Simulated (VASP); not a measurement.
# Ag3Au (Pm-3m) in VASP: single point with LDA

Aim: the single point of Ag3Au with LDA.

Program: VASP 6.6.1. These are calculated values, not measurements. Logs are shortened: lines on timing, memory, paths and dates and some standing lists are left out, and cuts for length are marked.

### Step 1. The cell of the first run

The structure is cubic, space group Pm-3m (No. 221). Conventional cell: a = 4.111 Å, b = 4.111 Å, c = 4.111 Å, α = 90.00°, β = 90.00°, γ = 90.00°. Ag (site symmetry 4/mmm) has 8 Ag at 2.91 Å and 4 Au at 2.91 Å within 3.8 Å. Au (site symmetry m-3m) has 12 Ag at 2.91 Å within 3.8 Å.

### Step 2. Single point, LDA

Contents of INCAR:

```
SYSTEM = Ag3Au
  ALGO = Normal
  EDIFF = 1E-6
  ENCUT = 500
  GGA_COMPAT = .FALSE.
  ISIF = 2
  ISMEAR = 1
  LASPH = .TRUE.
  LCHARG = .FALSE.
  LREAL = .FALSE.
  LWAVE = .FALSE.
  NBANDS = 30
  NELM = 120
  PREC = Accurate
  SIGMA = 0.1
```

Contents of KPOINTS:

```
k-points
0
G
  6 6 6
  0 0 0
```

Contents of POSCAR:

```
Ag3Au
1.0
    4.1110932000      0.0000000000      0.0000000000
    0.0000000000      4.1110932000      0.0000000000
    0.0000000000      0.0000000000      4.1110932000
Ag Au
3 1
Direct
    0.5000000000      0.0000000000      0.5000000000
    0.0000000000      0.5000000000      0.5000000000
    0.5000000000      0.5000000000      0.0000000000
    0.0000000000      0.0000000000      0.0000000000
```

Potentials or basis: VASP PAW LDA potentials, release 64 (Ag, Au).

Command:

```bash
$ cat potpaw_LDA.64/Ag/POTCAR potpaw_LDA.64/Au/POTCAR > POTCAR
$ mpirun -np 1 vasp_std > vasp.out
```

OUTCAR:

```text
SYSTEM = Ag3Au
   EDIFF = 1E-6
   ENCUT = 500
   ISIF = 2
   ISMEAR = 1
   LASPH = .TRUE.
   LREAL = .FALSE.
   NELM = 120
   PREC = Accurate

 ion  position               nearest neighbor table
   1  0.500  0.000  0.500-   2 2.91   3 2.91   4 2.91   3 2.91   4 2.91   2 2.91   3 2.91   3 2.91
                             2 2.91   4 2.91   4 2.91   2 2.91
   2  0.000  0.500  0.500-   1 2.91   3 2.91   4 2.91   3 2.91   4 2.91   1 2.91   4 2.91   4 2.91
                             1 2.91   3 2.91   3 2.91   1 2.91
   3  0.500  0.500  0.000-   1 2.91   2 2.91   4 2.91   1 2.91   2 2.91   1 2.91   4 2.91   1 2.91
                             2 2.91   4 2.91   2 2.91   4 2.91
   4  0.000  0.000  0.000-   1 2.91   2 2.91   3 2.91   1 2.91   2 2.91   2 2.91   3 2.91   2 2.91
                             1 2.91   3 2.91   1 2.91   3 2.91

  LATTYP: Found a simple cubic cell.
 ALAT       =     4.1110932000

  Lattice vectors:

 A1 = (   4.1110932000,   0.0000000000,   0.0000000000)
 A2 = (   0.0000000000,   4.1110932000,   0.0000000000)
 A3 = (   0.0000000000,   0.0000000000,   4.1110932000)

Analysis of symmetry for initial positions (statically):
=====================================================================
 Subroutine PRICEL returns:
 Original cell was already a primitive cell.

 Routine SETGRP: Setting up the symmetry group for a
 simple cubic supercell.

 Subroutine GETGRP returns: Found 48 space group operations
 (whereof 48 operations were pure point group operations)
 out of a pool of 48 trial point group operations.

The static configuration has the point symmetry O_h .

Analysis of symmetry for dynamics (positions and initial velocities):
=====================================================================
 Subroutine PRICEL returns:
 Original cell was already a primitive cell.

 Routine SETGRP: Setting up the symmetry group for a
 simple cubic supercell.

 Subroutine GETGRP returns: Found 48 space group operations
 (whereof 48 operations were pure point group operations)
 out of a pool of 48 trial point group operations.

The dynamic configuration has the point symmetry O_h .

 Subroutine INISYM returns: Found 48 space group operations
 (whereof 48 operations are pure point group operations),
 and found     1 'primitive' translations

----------------------------------------------------------------------------------------

                                     Primitive cell

  volume of cell :      69.4819

  direct lattice vectors                    reciprocal lattice vectors
     4.111093200  0.000000000  0.000000000     0.243244303  0.000000000  0.000000000
     0.000000000  4.111093200  0.000000000     0.000000000  0.243244303  0.000000000
     0.000000000  0.000000000  4.111093200     0.000000000  0.000000000  0.243244303

  length of vectors
     4.111093200  4.111093200  4.111093200     0.243244303  0.243244303  0.243244303

  position of ions in fractional coordinates (direct lattice)
     0.500000000  0.000000000  0.500000000
     0.000000000  0.500000000  0.500000000
     0.500000000  0.500000000  0.000000000
     0.000000000  0.000000000  0.000000000

  ion indices of the primitive-cell ions
   primitive index   ion index
                 1           1
                 2           2
                 3           3
                 4           4

----------------------------------------------------------------------------------------

 KPOINTS: k-points

Automatic generation of k-mesh.
 Grid dimensions read from file:
 generate k-points for:    6    6    6

 Generating k-lattice:

  Cartesian coordinates                     Fractional coordinates (reciprocal lattice)
     0.040540717  0.000000000  0.000000000     0.166666667  0.000000000  0.000000000
     0.000000000  0.040540717  0.000000000     0.000000000  0.166666667  0.000000000
     0.000000000  0.000000000  0.040540717     0.000000000  0.000000000  0.166666667

  Length of vectors
     0.040540717  0.040540717  0.040540717

  Shift w.r.t. Gamma in fractional coordinates (k-lattice)
     0.000000000  0.000000000  0.000000000

 Subroutine IBZKPT returns following result:
 ===========================================

 Found     20 irreducible k-points:

 Following reciprocal coordinates:
            Coordinates               Weight
  0.000000  0.000000  0.000000      1.000000
  0.166667  0.000000  0.000000      6.000000
  0.333333  0.000000  0.000000      6.000000
  0.500000  0.000000  0.000000      3.000000
  0.166667  0.166667  0.000000     12.000000
  0.333333  0.166667  0.000000     24.000000
[... 12 lines left out ...]
  0.500000  0.500000  0.333333      6.000000
  0.500000  0.500000  0.500000      1.000000
   k-points           NKPTS =     20   k-points in BZ     NKDIM =     20   number of bands    NBANDS=     30
   number of dos      NEDOS =    301   number of ions     NIONS =      4
   total plane-waves  NPLWV =  27000
   dimension x,y,z NGX =    30 NGY =   30 NGZ =   30
   dimension x,y,z NGXF=    60 NGYF=   60 NGZF=   60
   ions per type =               3   1
   NGX,Y,Z   is equivalent  to a cutoff of  12.13, 12.13, 12.13 a.u.
   NGXF,Y,Z  is equivalent  to a cutoff of  24.26, 24.26, 24.26 a.u.
 SYSTEM =  Ag3Au
   PREC   = accura    normal or accurate (medium, high low for compatibility)
   ISTART =      0    job   : 0-new  1-cont  2-samecut
   ICHARG =      2    charge: 1-file 2-atom 10-const
   ISPIN  =      1    spin polarized calculation?
   LNONCOLLINEAR =      F non collinear calculations
   LSORBIT =      F    spin-orbit coupling
   LASPH  =      T    aspherical Exc in radial PAW
   ENCUT  =  500.0 eV  36.75 Ry    6.06 a.u.   7.50  7.50  7.50*2*pi/ulx,y,z
   NELM   =    120;   NELMIN=  2; NELMDL= -5     # of ELM steps
   EDIFF  = 0.1E-05   stopping-criterion for ELM
   LREAL  =      F    real-space projection
   EDIFFG = 0.1E-04   stopping-criterion for IOM
   NSW    =      0    number of steps for IOM
   IBRION =     -1    ionic relax: 0-MD 1-quasi-New 2-CG
   NFREE  =      0    steps in history (QN), initial steepest desc. (CG)
   ISIF   =      2    stress and relaxation
   ISYM   =      2    0-nonsym 1-usesym 2-fastsym
   POTIM  = 0.5000    time-step for ionic-motion
   TEBEG  =    0.0;   TEEND  =   0.0 temperature during run
   PSTRESS=    0.0 pullay stress
   NELECT =      44.0000    total number of electrons
   NUPDOWN=      -1.0000    fix difference up-down
   EMIN   =  10.00;   EMAX   =-10.00  energy-range for DOS
   EFERMI =   0.00;   METHOD = LEGACY
   ISMEAR =     1;   SIGMA  =   0.10  broadening in eV -4-tet -1-fermi 0-gaus
   EFERMI_NEDOS =   21; number of points for ismear=-14 and -15
   IALGO  =     38    algorithm
   IMIX   =      4    mixing-type and parameters
     AMIX     =   0.40;   BMIX     =  1.00
     AMIX_MAG =   1.60;   BMIX_MAG =  1.00
  volume/ion in A,a.u.               =      17.37       117.22
  Fermi-wavevector in a.u.,A,eV,Ry     =   1.405837  2.656647 26.890263  1.976379
  Thomas-Fermi vector in A             =   2.528258
   LORBIT       =      0    0 simple, 1 ext, 2 COOP (PROOUT), +10 PAW based schemes
   GGA     = CA    functional components
   LHFCALC =     F    Hartree Fock is set to
   AEXX    =    0.0000 exact exchange contribution
   IVDW    =     0    specifies the selected vdW correction
   LEPSILON=     F    determine dielectric tensor
   LRPA    =     F    only Hartree local field effects (RPA)
 non-spin polarized calculation
 Methfessel and Paxton  Order N= 1 SIGMA  =   0.10
  energy-cutoff  :      500.00
  volume of cell :       69.48
 maximum number of plane-waves:      1791
 NGX is ok and might be reduce to    30

 number of electron      44.0000023 magnetization

 Free energy of the ion-electron system (eV)
  ---------------------------------------------------
  ext. energy  EPLUGINS =         0.00000000
  ---------------------------------------------------
  free energy    TOTEN  =       -15.79174776 eV

  energy without entropy =      -15.78684251  energy(sigma->0) =      -15.79011268

 E-fermi :   8.0963     XC(G=0): -12.5767

 val. band max:        8.0056678888   @ k =   0.1667   0.0000   0.0000
 cond. band min:       8.1041954013   @ k =   0.3333   0.3333   0.1667
 fundamental gap:      0.0985275125
 Fermi energy:         8.0962822358

 k-point     1 :       0.0000    0.0000    0.0000
  band No.  band energies     occupation
      1      -0.1167      2.00000
      2       1.7182      2.00000
      3       1.7182      2.00000
      4       1.7491      2.00000
      5       1.8877      2.00000
      6       1.8877      2.00000
[... 22 lines left out ...]
     29      18.4072      0.00000
     30      18.4072      0.00000

 k-point     2 :       0.1667    0.0000    0.0000
  band No.  band energies     occupation
      1       0.1719      2.00000
      2       1.8415      2.00000
      3       1.8762      2.00000
      4       1.9036      2.00000
      5       1.9817      2.00000
      6       2.0328      2.00000
[... 22 lines left out ...]
     29      17.7533      0.00000
     30      17.7533      0.00000

 k-point     3 :       0.3333    0.0000    0.0000
  band No.  band energies     occupation
      1       0.9552      2.00000
      2       2.0979      2.00000
      3       2.2455      2.00000
      4       2.2617      2.00000
      5       2.2987      2.00000
      6       2.4640      2.00000
[... 22 lines left out ...]
     29      16.6046      0.00000
     30      17.2270      0.00000

 k-point     4 :       0.5000    0.0000    0.0000
  band No.  band energies     occupation
      1       1.6295      2.00000
      2       2.1966      2.00000
      3       2.5175      2.00000
      4       2.5537      2.00000
      5       2.6032      2.00000
      6       2.6491      2.00000
[... 22 lines left out ...]
     29      16.1790      0.00000
     30      16.9759      0.00000

 k-point     5 :       0.1667    0.1667    0.0000
  band No.  band energies     occupation
      1       0.4458      2.00000
      2       1.9704      2.00000
      3       2.0091      2.00000
      4       2.0092      2.00000
      5       2.1148      2.00000
      6       2.1234      2.00000
[... 22 lines left out ...]
     29      18.1931      0.00000
     30      18.2844      0.00000
[... 394 lines left out ...]
     29      21.4084      0.00000
     30      21.5470      0.00000

 k-point    18 :       0.5000    0.3333    0.3333
  band No.  band energies     occupation
      1       1.6573      2.00000
      2       1.9582      2.00000
      3       2.0690      2.00000
      4       2.1041      2.00000
      5       3.2088      2.00000
      6       3.2276      2.00000
[... 22 lines left out ...]
     29      22.2092      0.00000
     30      22.2498      0.00000

 k-point    19 :       0.5000    0.5000    0.3333
  band No.  band energies     occupation
      1       1.5757      2.00000
      2       1.9022      2.00000
      3       1.9080      2.00000
      4       1.9080      2.00000
      5       3.3762      2.00000
      6       3.3762      2.00000
[... 22 lines left out ...]
     29      22.8144      0.00000
     30      22.8269      0.00000

 k-point    20 :       0.5000    0.5000    0.5000
  band No.  band energies     occupation
      1       1.4274      2.00000
      2       1.7550      2.00000
      3       1.7550      2.00000
      4       1.7550      2.00000
      5       3.4200      2.00000
      6       3.4200      2.00000
[... 22 lines left out ...]
     29      23.0369      0.00000
     30      23.0370      0.00000

------------------------ aborting loop because EDIFF is reached ----------------------------------------

  FORCE on cell =-STRESS in cart. coord.  units (eV):
  Direction    XX          YY          ZZ          XY          YZ          ZX
  --------------------------------------------------------------------------------------
  -------------------------------------------------------------------------------------
  Total       -3.9074353     -3.9074353     -3.9074353     -0.0000000     -0.0000000      0.0000000
  in kB      -90.1011660    -90.1011660    -90.1011660     -0.0000000     -0.0000000      0.0000000
  external PRESSURE =     -90.1011660 kB  Pullay stress =       0.0000000 kB

 VOLUME and BASIS-vectors are now :
 -----------------------------------------------------------------------------
  energy-cutoff  :      500.00
  volume of cell :       69.48
      direct lattice vectors                 reciprocal lattice vectors
     4.111093200  0.000000000  0.000000000     0.243244303  0.000000000  0.000000000
     0.000000000  4.111093200  0.000000000     0.000000000  0.243244303  0.000000000
     0.000000000  0.000000000  4.111093200     0.000000000  0.000000000  0.243244303

 POSITION                                       TOTAL-FORCE (eV/Angst)
 -----------------------------------------------------------------------------------
      2.05555      0.00000      2.05555         0.000000      0.000000      0.000000
      0.00000      2.05555      2.05555         0.000000      0.000000      0.000000
      2.05555      2.05555      0.00000         0.000000      0.000000      0.000000
      0.00000      0.00000      0.00000         0.000000      0.000000      0.000000
 -----------------------------------------------------------------------------------
    total drift:                                0.000000      0.000000     -0.000000

  FREE ENERGIE OF THE ION-ELECTRON SYSTEM (eV)
  ---------------------------------------------------
  free  energy   TOTEN  =       -15.7917477579 eV

  energy  without entropy=      -15.7868425095  energy(sigma->0) =      -15.79011268
```

It took 16 s on 1 thread of Intel Xeon 8481C, shared host; peak memory 0.17 GiB.

Results:

* Free energy: -15.7917 eV
* Pressure: -9.0 GPa
* Band gap on the k mesh: zero (bands 22 and 23 overlap by 2.05 eV)

Levels at points of the mesh, in eV from the Fermi level:
```csv
k point,band 20,band 21,band 22,band 23,band 24,band 25
"(0.00, 0.00, 0.00)",-2.12,-2.12,1.48,1.48,1.48,5.34
"(0.50, 0.00, 0.00)",-2.90,-2.66,-2.13,5.76,5.76,5.83
"(0.50, 0.50, 0.00)",-3.33,-0.87,-0.57,-0.57,0.07,8.69
"(0.50, 0.50, 0.50)",-2.45,-0.48,-0.48,-0.48,-0.40,1.96
```

Caveat: the cell stands under tension; spin-orbit coupling is left out, which moves the levels of the heavy elements.

The gap in the log of VASP goes by the Fermi energy; the results here count the filled bands.